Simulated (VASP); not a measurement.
# Hf8HO16 (a cell with a defect) in VASP: further runs, part 2 of 2

VASP 6.6.1.

### 4 Single point, PBE

File INCAR:

```
ALGO = Normal
EDIFF = 1E-6
ENCUT = 520
GGA = PE
GGA_COMPAT = F
ISIF = 2
ISMEAR = -1
LASPH = T
LCHARG = T
LELF = T
LREAL = F
LVHAR = T
LWAVE = F
NBANDS = 106
NELECT = 178.0
NELM = 120
PREC = Accurate
SIGMA = 0.01
```

File KPOINTS:

```
k-points
0
Gamma
  1 1 1
```

File POSCAR:

```
Hf8HO16
1.0
   -0.8929106200      5.2124939800      5.2775973300
    4.2687115500      0.0000000000      5.2725637200
    5.1616221700      5.2124939800     -0.0050336100
Hf O H
8 16 1
Direct
    0.4440173105      0.2738034405      0.0037069476
    0.9316294022      0.7748925147      0.5173236381
    0.0043843949      0.7835488779      0.9465289335
    0.4905047785      0.3169032175      0.4239734000
    0.0496310043      0.2355581322      0.4950159557
    0.5412816170      0.7349267460      0.9928291236
    0.4915106715      0.7309429585      0.5484596423
    0.9841706222      0.2304987679      0.0541735986
    0.1305585902      0.8476873502      0.6055763607
    0.6597083366      0.3148680577      0.0953298496
    0.1096569368      0.4228067545      0.1306639163
    0.6030749862      0.9264062164      0.6247491656
    0.3697752776      0.6614910320      0.8724621283
    0.8709262996      0.1627507034      0.3839724159
    0.3822127252      0.1001579824      0.3606163342
    0.8847535538      0.5904727182      0.8699571538
    0.2979354303      0.0319382938      0.0500477054
    0.7945206310      0.5256432811      0.5601654419
    0.0488999672      0.1125685284      0.8077851469
    0.5750896809      0.6236568548      0.2936800514
    0.1729534175      0.4563959897      0.5094617591
    0.6958645554      0.9796816955      0.9446668357
    0.4522057755      0.3824904982      0.6910582786
    0.9540574799      0.8627735208      0.2065263065
    0.3472110644      0.5819279330      0.2007095684
```

Potentials or basis: VASP PAW PBE potentials, release 64 (Hf_pv, O, H).

Run with:

```
> cat potpaw_PBE.64/Hf_pv/POTCAR potpaw_PBE.64/O/POTCAR potpaw_PBE.64/H/POTCAR > POTCAR
> mpirun -np 1 vasp_gam > vasp.out
```

OUTCAR:

```text
EDIFF = 1E-6
   ENCUT = 520
   GGA = PE
   ISIF = 2
   ISMEAR = -1
   LASPH = T
   LREAL = F
   NELECT = 178.0
   NELM = 120
   PREC = Accurate

 ion  position               nearest neighbor table
   1  0.444  0.274  0.004-  23 2.06  22 2.06  10 2.15  11 2.16  17 2.21  13 2.23  15 2.29   4 3.39
                             6 3.40   7 3.44   8 3.44   3 3.47   6 3.49   5 3.59
   2  0.932  0.775  0.517-  24 2.04  21 2.06  12 2.11   9 2.15  18 2.22  14 2.25  16 2.28   7 3.35
                             5 3.40   3 3.44   8 3.47   6 3.51   5 3.55   4 3.61   4 3.85
   3  0.004  0.784  0.947-  22 2.05  24 2.05  19 2.13  11 2.14   9 2.20  16 2.24  13 2.34   8 3.38
                             5 3.40   2 3.44   1 3.47   6 3.49   8 3.54   7 3.58
   4  0.491  0.317  0.424-  25 2.02  21 2.02  23 2.08  20 2.15  10 2.22  15 2.25  12 2.31  14 2.46
                             6 3.21   7 3.32   5 3.39   1 3.39   8 3.53   2 3.61   7 3.66   2 3.85
   5  0.050  0.236  0.495-  19 2.06  18 2.06  14 2.14  15 2.15  21 2.15   9 2.23  11 2.35   4 3.39
                             2 3.40   3 3.40   7 3.46   8 3.48   2 3.55   1 3.59
   6  0.541  0.735  0.993-  25 1.93  17 2.05  20 2.08  13 2.14  16 2.20  22 2.28  12 2.37  10 2.39
                             4 3.21   1 3.40   7 3.44   8 3.46   1 3.49   3 3.49   2 3.51
   7  0.492  0.731  0.548-  18 2.03  20 2.06  13 2.08  15 2.18  12 2.20  23 2.23   9 2.33   4 3.32
[... 243 lines left out ...]
      6     -26.6051      2.00000
[... 93 lines left out ...]
    100       8.6051      0.00000
    101       8.7306      0.00000
 [bands above 101 left out]

------------------------ aborting loop because EDIFF is reached ----------------------------------------

  FORCE on cell =-STRESS in cart. coord.  units (eV):
  Direction    XX          YY          ZZ          XY          YZ          ZX
  --------------------------------------------------------------------------------------
  -------------------------------------------------------------------------------------
  Total        5.5211325      8.4020095      0.3171676     -0.0012919      2.2557319     -0.1378133
  in kB       31.1538979     47.4097194      1.7896705     -0.0072897     12.7283380     -0.7776341
  external PRESSURE =      26.7844293 kB  Pullay stress =       0.0000000 kB

 VOLUME and BASIS-vectors are now :
 -----------------------------------------------------------------------------
  energy-cutoff  :      520.00
  volume of cell :      283.94
      direct lattice vectors                 reciprocal lattice vectors
    -0.892910620  5.212493980  5.277597330    -0.096792351  0.095923372  0.078363895
     4.268711550  0.000000000  5.272563720     0.096977163 -0.095923372  0.111147536
     5.161622170  5.212493980 -0.005033610     0.096792351  0.095923372 -0.078363895

 POSITION                                       TOTAL-FORCE (eV/Angst)
 -----------------------------------------------------------------------------------
      0.79145      2.33376      3.78697        -0.026927     -0.031019     -0.024285
      5.14616      7.55266      8.99983        -0.043290     -0.005529     -0.062652
      8.22645      4.95663      4.14969         0.043230     -0.029285      0.053610
      3.10318      4.76671      4.25744         0.062971     -0.044230      0.026509
      3.51630      2.83897      1.50144         0.060256      0.049303      0.046247
      7.77848      7.99654      6.72662         0.050492      0.032352      0.022400
[... 17 lines left out ...]
      3.89705      6.04954      9.58312        -0.009340      0.013634      0.009414
      3.21004      2.85603      4.89968        -0.019074      0.020508      0.016595
 -----------------------------------------------------------------------------------
    total drift:                                0.000231     -0.000359      0.001694

  FREE ENERGIE OF THE ION-ELECTRON SYSTEM (eV)
  ---------------------------------------------------
  free  energy   TOTEN  =      -239.8257402687 eV

  energy  without entropy=     -239.8257402686  energy(sigma->0) =     -239.82574027
```

Run time: 2.1 min. Hardware: 1 thread of AMD EPYC 7R13, shared host; peak memory 0.38 GiB.

What came out:

```
Free energy   : -239.8257 eV
Largest force : 0.095 eV/Å
```

Forces on the atoms (eV/Å):
```
Hf  -0.027 -0.031 -0.024
Hf  -0.043 -0.006 -0.063
Hf   0.043 -0.029  0.054
Hf   0.063 -0.044  0.027
Hf   0.060  0.049  0.046
Hf   0.050  0.032  0.022
Hf  -0.027  0.074 -0.042
Hf  -0.008 -0.003 -0.051
O    0.063 -0.017 -0.019
O    0.048  0.006 -0.001
O   -0.066 -0.019  0.033
O   -0.091  0.015  0.003
O   -0.063  0.022  0.025
O   -0.072  0.025  0.041
O    0.064  0.001 -0.018
O    0.040  0.015 -0.014
O   -0.010 -0.023  0.025
O   -0.010 -0.036  0.040
O    0.005 -0.026 -0.052
O    0.033 -0.044 -0.077
O   -0.046 -0.034  0.006
O    0.020  0.027 -0.013
O    0.001  0.012  0.026
O   -0.009  0.014  0.009
H   -0.019  0.021  0.017
```

Caveat: the k points lie up to 1.11 Å⁻¹ apart, too coarse for converged energies, forces and pressures; the cell carries a net charge on a neutralising background, which shifts energy and pressure; the cell is charged against a uniform background, so pressure and absolute levels hang on convention.

### 5 Single point, PBE

File INCAR:

```
SYSTEM = Hf8HO16
PREC     = Accurate       ! precision mode
ENCUT    = 520            ! plane-wave cutoff, eV
EDIFF    = 1E-6           ! SCF threshold, eV
ISMEAR   = -1             ! smearing method
SIGMA    = 0.01           ! smearing width, eV
LREAL    = .False.        ! projectors in reciprocal space
LASPH    = .True.         ! aspherical terms in the spheres
NELM     = 120            ! most SCF steps
ALGO     = Normal         ! electronic algorithm
ISIF     = 2              ! what is computed and relaxed
LWAVE    = .False.        ! write WAVECAR
LCHARG   = .True.         ! write CHGCAR
GGA      = PE             ! functional
LELF     = .True.         ! ELF
LVHAR    = .True.       
NBANDS   = 106            ! bands
NELECT   = 178.0        
GGA_COMPAT= .False.
```

File KPOINTS:

```
Automatic mesh
0
Gamma
  1 1 1
  0 0 0
```

File POSCAR:

```
Hf8HO16
1.0
   -0.8929106200      5.2124939800      5.2775973300
    4.2687115500      0.0000000000      5.2725637200
    5.1616221700      5.2124939800     -0.0050336100
Hf O H
8 16 1
Direct
    0.4391585356      0.2821531446      0.0006652817
    0.9467212192      0.7623837438      0.5072397885
   -0.0018309213      0.7833554011      0.9459219877
    0.5033456740      0.2945421051      0.4354335397
    0.0552916600      0.2256723364      0.4932624508
    0.5319479306      0.7463875736      1.0018694763
    0.5005229690      0.7258338805      0.5479308078
    0.9775750797      0.2348922657      0.0508717675
    0.1307437216      0.8410717781      0.6083623599
    0.6334382564      0.3340775927      0.1093539684
    0.1085592557      0.4282289126      0.1341514323
    0.6135994487      0.9262089558      0.6187507515
    0.3705407455      0.6641762243      0.8743850088
    0.8758061962      0.1598998599      0.3803717533
    0.3848063666      0.0874868820      0.3632012119
    0.8831839654      0.5885944220      0.8699388267
    0.2909969495      0.0561282601      0.0330878373
    0.8038661508      0.5216406884      0.5587679409
    0.0394136162      0.1138546149      0.8089438144
    0.5867909090      0.6170044457      0.2952929875
    0.1867380106      0.4412215022      0.5023256149
    0.6894529192      0.9834095013      0.9464666680
    0.4573891697      0.3846885870      0.6891571904
    0.9351214592      0.8755816665      0.2039580338
    0.3022611339      0.6765525581      0.2145628682
```

Potentials or basis: VASP PAW PBE potentials, release 64 (Hf_pv, O, H).

Run with:

```
> cat potpaw_PBE.64/Hf_pv/POTCAR potpaw_PBE.64/O/POTCAR potpaw_PBE.64/H/POTCAR > POTCAR
> mpirun -np 1 vasp_gam > vasp.out
```

OUTCAR:

```text
SYSTEM = Hf8HO16
   PREC = Accurate
   ENCUT = 520
   EDIFF = 1E-6
   ISMEAR = -1
   LREAL = .False.
   LASPH = .True.
   NELM = 120
   ISIF = 2
   GGA = PE
   NELECT = 178.0

 ion  position               nearest neighbor table
   1  0.439  0.282  0.001-  23 2.04  22 2.07  10 2.13  11 2.14  17 2.17  13 2.20  15 2.34   6 3.36
                             7 3.39   3 3.44   4 3.46   8 3.47   6 3.54   5 3.57
   2  0.947  0.762  0.507-  24 2.03  21 2.07  12 2.15   9 2.15  18 2.17  14 2.29  16 2.33   7 3.34
                             5 3.37   3 3.46   8 3.48   5 3.55   4 3.56   6 3.67   4 3.85
   3  0.998  0.783  0.946-  22 2.05  24 2.06  11 2.12  19 2.13   9 2.18  16 2.22  13 2.39   5 3.38
                             8 3.40   1 3.44   6 3.45   2 3.46   8 3.52   7 3.66
[... 357 lines left out ...]

 VOLUME and BASIS-vectors are now :
 -----------------------------------------------------------------------------
  energy-cutoff  :      520.00
  volume of cell :      283.94
      direct lattice vectors                 reciprocal lattice vectors
    -0.892910620  5.212493980  5.277597330    -0.096792351  0.095923372  0.078363895
     4.268711550  0.000000000  5.272563720     0.096977163 -0.095923372  0.111147536
     5.161622170  5.212493980 -0.005033610     0.096792351  0.095923372 -0.078363895

 POSITION                                       TOTAL-FORCE (eV/Angst)
 -----------------------------------------------------------------------------------
      0.81573      2.29258      3.80537        -0.031410     -0.026818     -0.055741
      5.02724      7.57876      9.01358         0.095295     -0.057055     -0.104698
      7.33513     10.13356      9.39346         0.047316     -0.019606      0.060680
      3.05542      4.89338      4.20726         0.099348     -0.156612      0.062136
      3.45999      2.85934      1.47920         0.067538      0.030073      0.060525
      2.72078      2.78252      6.74277         0.006160      0.018528      0.023837
[... 17 lines left out ...]
      3.95538      5.93745      9.55073        -0.033163      0.118400      0.043536
      3.72561      2.69394      5.16130        -0.403006      0.076542     -0.064756
 -----------------------------------------------------------------------------------
    total drift:                               -0.000302     -0.000282     -0.000626

  FREE ENERGIE OF THE ION-ELECTRON SYSTEM (eV)
  ---------------------------------------------------
  free  energy   TOTEN  =      -239.5222618348 eV

  energy  without entropy=     -239.5222618348  energy(sigma->0) =     -239.52226183
```

OSZICAR:

```text
N       E                     dE             d eps       ncg     rms          rms(c)
DAV:   1     0.192606608001E+04    0.19261E+04   -0.11529E+05   212   0.178E+03
DAV:   2    -0.850603129563E+02   -0.20111E+04   -0.19386E+04   294   0.497E+02
DAV:   3    -0.279090594837E+03   -0.19403E+03   -0.19265E+03   240   0.135E+02
DAV:   4    -0.284194447627E+03   -0.51039E+01   -0.50859E+01   248   0.233E+01
DAV:   5    -0.284289103965E+03   -0.94656E-01   -0.94525E-01   240   0.306E+00    0.148E+02
DAV:   6    -0.240305764635E+03    0.43983E+02   -0.25093E+02   224   0.447E+01    0.126E+02
DAV:   7    -0.239612976733E+03    0.69279E+00   -0.13278E+01   248   0.131E+01    0.741E+01
DAV:   8    -0.239619527313E+03   -0.65506E-02   -0.16748E+00   256   0.462E+00    0.146E+01
DAV:   9    -0.239522403060E+03    0.97124E-01   -0.40292E-01   232   0.226E+00    0.505E+00
DAV:  10    -0.239521913233E+03    0.48983E-03   -0.48806E-02   264   0.738E-01    0.468E-01
DAV:  11    -0.239521810289E+03    0.10294E-03   -0.78904E-03   240   0.381E-01    0.526E-01
DAV:  12    -0.239522213021E+03   -0.40273E-03   -0.21128E-03   264   0.165E-01    0.258E-01
DAV:  13    -0.239522220984E+03   -0.79631E-05   -0.50668E-04   240   0.800E-02    0.871E-02
DAV:  14    -0.239522254420E+03   -0.33436E-04   -0.57263E-05   248   0.308E-02    0.252E-02
DAV:  15    -0.239522261899E+03   -0.74795E-05   -0.26301E-05   248   0.177E-02    0.342E-02
DAV:  16    -0.239522261835E+03    0.64474E-07   -0.19486E-06   160   0.638E-03
   1 F= -.23952226E+03 E0= -.23952226E+03  d E =-.164507E-15
```

Wall time 2.3 min (1 thread of AMD EPYC 7R13, shared host); peak memory 0.38 GiB.

Results:

- Free energy: -239.5223 eV
- Largest force: 0.415 eV/Å

Forces on the atoms (eV/Å):
```
Hf  -0.031 -0.027 -0.056
Hf   0.095 -0.057 -0.105
Hf   0.047 -0.020  0.061
Hf   0.099 -0.157  0.062
Hf   0.068  0.030  0.061
Hf   0.006  0.019  0.024
Hf  -0.010  0.034 -0.029
Hf  -0.013  0.046 -0.024
O    0.067 -0.047 -0.004
O    0.004  0.015  0.002
O   -0.049 -0.033  0.041
O   -0.056 -0.055  0.024
O   -0.102  0.001  0.027
O   -0.054  0.014  0.028
O    0.116 -0.005  0.007
O    0.032  0.044  0.020
O    0.050  0.070 -0.046
O    0.038 -0.046  0.022
O    0.000  0.004 -0.037
O    0.048 -0.032 -0.036
O    0.079 -0.033 -0.030
O    0.016  0.051  0.001
O   -0.012 -0.011  0.007
O   -0.033  0.118  0.044
H   -0.403  0.077 -0.065
```

Caveat: the k points lie up to 1.11 Å⁻¹ apart, too coarse for converged energies, forces and pressures; the cell carries a net charge on a neutralising background, which shifts energy and pressure; the cell is charged against a uniform background, so pressure and absolute levels hang on convention.
